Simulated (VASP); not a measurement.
# CO in VASP: single point with PBE

Aim: the single point of CO with PBE.

Everything below comes from runs of VASP 6.6.1. Logs are shortened: lines on timing, memory, paths and dates and some standing lists are left out, and cuts for length are marked.

## (1) The cell of the first run

The cell holds a molecule in a box, 2 atoms: a = 10.000 Å, b = 10.000 Å, c = 11.000 Å, α = 90.00°, β = 90.00°, γ = 90.00°.

## (2) Single point, PBE

File INCAR:

```
ALGO = Normal ; EDIFF = 1E-6
ENCUT = 520 ; GGA = PE
GGA_COMPAT = F ; ISIF = 2
ISMEAR = 0 ; LASPH = T
LCHARG = F ; LREAL = F
LWAVE = F ; NBANDS = 12
NELM = 120 ; NELMDL = -8
PREC = Accurate ; SIGMA = 0.01
```

File KPOINTS:

```
k-points
0
Gamma
  1 1 1
```

File POSCAR:

```
CO
1.0
   10.0000000000      0.0000000000      0.0000000000
    0.0000000000     10.0000000000      0.0000000000
    0.0000000000      0.0000000000     11.0000000000
C O
1 1
Direct
    0.5000000000      0.5000000000      0.4543096913
    0.5000000000      0.5000000000      0.5575084905
```

Potentials or basis: VASP PAW PBE potentials, release 64 (C, O).

Launch:

```bash
$ cat potpaw_PBE.64/C/POTCAR potpaw_PBE.64/O/POTCAR > POTCAR
$ mpirun -np 1 vasp_gam > vasp.out
```

OUTCAR:

```text
EDIFF = 1E-6
   ENCUT = 520
   GGA = PE
   ISIF = 2
   ISMEAR = 0
   LASPH = T
   LREAL = F
   NELM = 120
   NELMDL = -8
   PREC = Accurate

 ion  position               nearest neighbor table
   1  0.500  0.500  0.454-   2 1.14
   2  0.500  0.500  0.558-   1 1.14

  LATTYP: Found a simple tetragonal cell.
 ALAT       =    10.0000000000
 C/A-ratio  =     1.1000000000

  Lattice vectors:

 A1 = (  10.0000000000,   0.0000000000,   0.0000000000)
 A2 = (   0.0000000000,  10.0000000000,   0.0000000000)
 A3 = (   0.0000000000,   0.0000000000,  11.0000000000)

Analysis of symmetry for initial positions (statically):
=====================================================================
 Subroutine PRICEL returns:
 Original cell was already a primitive cell.

 Routine SETGRP: Setting up the symmetry group for a
 simple tetragonal supercell.

 Subroutine GETGRP returns: Found  8 space group operations
 (whereof  8 operations were pure point group operations)
 out of a pool of 16 trial point group operations.

The static configuration has the point symmetry C_4v.

Analysis of symmetry for dynamics (positions and initial velocities):
=====================================================================
 Subroutine PRICEL returns:
 Original cell was already a primitive cell.

 Routine SETGRP: Setting up the symmetry group for a
 simple tetragonal supercell.

 Subroutine GETGRP returns: Found  8 space group operations
 (whereof  8 operations were pure point group operations)
 out of a pool of 16 trial point group operations.

The dynamic configuration has the point symmetry C_4v.

 Subroutine INISYM returns: Found  8 space group operations
 (whereof  8 operations are pure point group operations),
 and found     1 'primitive' translations

----------------------------------------------------------------------------------------

                                     Primitive cell

  volume of cell :    1100.0000

  direct lattice vectors                    reciprocal lattice vectors
    10.000000000  0.000000000  0.000000000     0.100000000  0.000000000  0.000000000
     0.000000000 10.000000000  0.000000000     0.000000000  0.100000000  0.000000000
     0.000000000  0.000000000 11.000000000     0.000000000  0.000000000  0.090909091

  length of vectors
    10.000000000 10.000000000 11.000000000     0.100000000  0.100000000  0.090909091

  position of ions in fractional coordinates (direct lattice)
     0.500000000  0.500000000  0.454309691
     0.500000000  0.500000000  0.557508490

  ion indices of the primitive-cell ions
   primitive index   ion index
                 1           1
                 2           2

----------------------------------------------------------------------------------------

 KPOINTS: k-points

Automatic generation of k-mesh.
 Grid dimensions read from file:
 generate k-points for:    1    1    1

 Generating k-lattice:

  Cartesian coordinates                     Fractional coordinates (reciprocal lattice)
     0.100000000  0.000000000  0.000000000     1.000000000  0.000000000  0.000000000
     0.000000000  0.100000000  0.000000000     0.000000000  1.000000000  0.000000000
     0.000000000  0.000000000  0.090909091     0.000000000  0.000000000  1.000000000

  Length of vectors
     0.100000000  0.100000000  0.090909091

  Shift w.r.t. Gamma in fractional coordinates (k-lattice)
     0.000000000  0.000000000  0.000000000

 Subroutine IBZKPT returns following result:
 ===========================================

 Found      1 irreducible k-points:

 Following reciprocal coordinates:
            Coordinates               Weight
  0.000000  0.000000  0.000000      1.000000
   k-points           NKPTS =      1   k-points in BZ     NKDIM =      1   number of bands    NBANDS=     12
   number of dos      NEDOS =    301   number of ions     NIONS =      2
   total plane-waves  NPLWV = 537600
   dimension x,y,z NGX =    80 NGY =   80 NGZ =   84
   dimension x,y,z NGXF=   160 NGYF=  160 NGZF=  168
   ions per type =               1   1
   NGX,Y,Z   is equivalent  to a cutoff of  13.30, 13.30, 12.70 a.u.
   NGXF,Y,Z  is equivalent  to a cutoff of  26.60, 26.60, 25.39 a.u.
 SYSTEM =  unknown system
   PREC   = accura    normal or accurate (medium, high low for compatibility)
   ISTART =      0    job   : 0-new  1-cont  2-samecut
   ICHARG =      2    charge: 1-file 2-atom 10-const
   ISPIN  =      1    spin polarized calculation?
   LNONCOLLINEAR =      F non collinear calculations
   LSORBIT =      F    spin-orbit coupling
   LASPH  =      T    aspherical Exc in radial PAW
   ENCUT  =  520.0 eV  38.22 Ry    6.18 a.u.  18.59 18.59 20.45*2*pi/ulx,y,z
   NELM   =    120;   NELMIN=  2; NELMDL= -8     # of ELM steps
   EDIFF  = 0.1E-05   stopping-criterion for ELM
   LREAL  =      F    real-space projection
   EDIFFG = 0.1E-04   stopping-criterion for IOM
   NSW    =      0    number of steps for IOM
   IBRION =     -1    ionic relax: 0-MD 1-quasi-New 2-CG
   NFREE  =      0    steps in history (QN), initial steepest desc. (CG)
   ISIF   =      2    stress and relaxation
   ISYM   =      2    0-nonsym 1-usesym 2-fastsym
   POTIM  = 0.5000    time-step for ionic-motion
   TEBEG  =    0.0;   TEEND  =   0.0 temperature during run
   PSTRESS=    0.0 pullay stress
   NELECT =      10.0000    total number of electrons
   NUPDOWN=      -1.0000    fix difference up-down
   EMIN   =  10.00;   EMAX   =-10.00  energy-range for DOS
   EFERMI =   0.00;   METHOD = LEGACY
   ISMEAR =     0;   SIGMA  =   0.01  broadening in eV -4-tet -1-fermi 0-gaus
   EFERMI_NEDOS =   21; number of points for ismear=-14 and -15
   IALGO  =     38    algorithm
   IMIX   =      4    mixing-type and parameters
     AMIX     =   0.40;   BMIX     =  1.00
     AMIX_MAG =   1.60;   BMIX_MAG =  1.00
  volume/ion in A,a.u.               =     550.00      3711.58
  Fermi-wavevector in a.u.,A,eV,Ry     =   0.341673  0.645668  1.588350  0.116740
  Thomas-Fermi vector in A             =   1.246405
   LORBIT       =      0    0 simple, 1 ext, 2 COOP (PROOUT), +10 PAW based schemes
   GGA     = PE    functional components
   LHFCALC =     F    Hartree Fock is set to
   AEXX    =    0.0000 exact exchange contribution
   IVDW    =     0    specifies the selected vdW correction
   LEPSILON=     F    determine dielectric tensor
   LRPA    =     F    only Hartree local field effects (RPA)
 non-spin polarized calculation
 Gauss-broadening in eV      SIGMA  =   0.01
  energy-cutoff  :      520.00
  volume of cell :     1100.00
 maximum number of plane-waves:     14859
 NGX is ok and might be reduce to    80

 number of electron       9.9999999 magnetization

 number of electron      10.0000000 magnetization

 Free energy of the ion-electron system (eV)
  ---------------------------------------------------
  ext. energy  EPLUGINS =         0.00000000
  ---------------------------------------------------
  free energy    TOTEN  =       -14.78795286 eV

  energy without entropy =      -14.78795286  energy(sigma->0) =      -14.78795286

 E-fermi :  -8.8695     XC(G=0):  -0.5755

 val. band max:       -8.9214771335   @ k =   0.0000   0.0000   0.0000
 cond. band min:      -1.9491771092   @ k =   0.0000   0.0000   0.0000
 fundamental gap:      6.9723000244
 Fermi energy:        -8.8695200558

 k-point     1 :       0.0000    0.0000    0.0000
  band No.  band energies     occupation
      1     -29.2487      2.00000
      2     -13.9221      2.00000
      3     -11.6842      2.00000
      4     -11.6842      2.00000
      5      -8.9215      2.00000
      6      -1.9492      0.00000
      7      -1.9492      0.00000
      8      -0.2003      0.00000
      9       0.8746      0.00000
     10       1.0909      0.00000
     11       1.1869      0.00000
     12       1.1869      0.00000

------------------------ aborting loop because EDIFF is reached ----------------------------------------

  FORCE on cell =-STRESS in cart. coord.  units (eV):
  Direction    XX          YY          ZZ          XY          YZ          ZX
  --------------------------------------------------------------------------------------
  -------------------------------------------------------------------------------------
  Total       -0.0365591     -0.0365591      1.0178935      0.0000000      0.0000000      0.0000000
  in kB       -0.0532493     -0.0532493      1.4825872      0.0000000      0.0000000      0.0000000
  external PRESSURE =       0.4586962 kB  Pullay stress =       0.0000000 kB

 VOLUME and BASIS-vectors are now :
 -----------------------------------------------------------------------------
  energy-cutoff  :      520.00
  volume of cell :     1100.00
      direct lattice vectors                 reciprocal lattice vectors
    10.000000000  0.000000000  0.000000000     0.100000000  0.000000000  0.000000000
     0.000000000 10.000000000  0.000000000     0.000000000  0.100000000  0.000000000
     0.000000000  0.000000000 11.000000000     0.000000000  0.000000000  0.090909091

 POSITION                                       TOTAL-FORCE (eV/Angst)
 -----------------------------------------------------------------------------------
      5.00000      5.00000      4.99741         0.000000      0.000000     -0.942808
      5.00000      5.00000      6.13259        -0.000000     -0.000000      0.942808
 -----------------------------------------------------------------------------------
    total drift:                                0.000000      0.000000      0.001249

  FREE ENERGIE OF THE ION-ELECTRON SYSTEM (eV)
  ---------------------------------------------------
  free  energy   TOTEN  =       -14.7879528577 eV

  energy  without entropy=      -14.7879528577  energy(sigma->0) =      -14.78795286
```

Run time: 97 s. Hardware: 1 thread of Intel Xeon 8481C, shared host; peak memory 0.83 GiB.

What came out:

```yaml
Free_energy: -14.7880 eV
Largest_force: 0.943 eV/Å
Gap_between_the_frontier_levels: 6.97 eV
```

Forces in eV/Å, atoms in the order of the input:
```
C    0.000  0.000 -0.943
O    0.000  0.000  0.943
```

Levels at points of the mesh, in eV from the valence-band top:
| k point | band 1 | band 2 | band 3 | band 4 | band 5 | band 6 | band 7 | band 8 | band 9 | band 10 |
| --- | --- | --- | --- | --- | --- | --- | --- | --- | --- | --- |
| (0.00, 0.00, 0.00) | -20.33 | -5.00 | -2.76 | -2.76 | 0.00 | 6.97 | 6.97 | 8.72 | 9.80 | 10.01 |
